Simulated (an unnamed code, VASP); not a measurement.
Two plane-wave programs on CdS

File INCAR:

```
SYSTEM = CdS
  PREC = Accurate
  ENCUT = 630
  EDIFF = 1E-7
  ISMEAR = -1
  SIGMA = 0.02
  LREAL = .False.
  LASPH = .True.
  NELM = 120
  ALGO = Normal
  ISIF = 3
  LWAVE = .False.
  LCHARG = .False.
  GGA = RP
  IBRION = 2
  NSW = 80
  EDIFFG = -0.01
  GGA_COMPAT = .False.
  NELMIN = 4
```

File KPOINTS:

```
regular mesh
0
Gamma
  6 6 4
  0 0 0
```

The input POSCAR:

```
CdS
1.0
    4.1500000000      0.0000000000      0.0000000000
   -2.0750000000      3.5940054257      0.0000000000
    0.0000000000      0.0000000000      6.7370000000
Cd S
2 2
Direct
    0.3333333333      0.6666666667      0.0000000000
    0.6666666667      0.3333333333      0.5000000000
    0.3333333333      0.6666666667      0.3750000000
    0.6666666667      0.3333333333      0.8750000000
```

Input for the unnamed code:

```yaml
crystal:
  lattice:
    a: 4.15
    b: 4.15
    c: 6.737
    alpha: 90.0
    beta: 90.0
    gamma: 120.0
  space_group: 186
  atoms:
    - { symbol: Cd, position: [0.3333333333333333, 0.6666666666666666, 0.0] }
    - { symbol: S, position: [0.3333333333333333, 0.6666666666666666, 0.375] }
basis:
  ecutwfc: 489.804952427784
kpoints:
  mp_grid:
    grid: [6, 6, 4]
hamiltonian:
  xc: rpbe
  dispersion: none
scf:
  occupations:
    method: fermi_dirac
    width: 0.02
relax:
  f_tol: 0.01
  cell: {}
```

Alike in both runs: task relaxation of cell and atoms; functional RPBE; k mesh 6 × 6 × 4; occupations fermi-dirac, width 0.02 eV; no spin polarisation.

|  | VASP | unnamed code |
| --- | --- | --- |
| version | VASP 6.6.1 | unnamed code |
| potentials or method | VASP PAW PBE potentials, release 64 (Cd_sv_GW, S), cutoff 630 eV | plane waves, PAW |
| valence electrons in the cell | 52 | 52 |

|  | VASP | unnamed code | unnamed code less VASP |
| --- | --- | --- | --- |
| relaxed volume (Å³/atom) | 26.92 | 27.11 | +0.194 |
| relaxed length of the cell vector where the two differ most in proportion (Å) | 4.242 | 4.254 | +0.0124 |

VASP's potentials were made for PBE, not for RPBE.
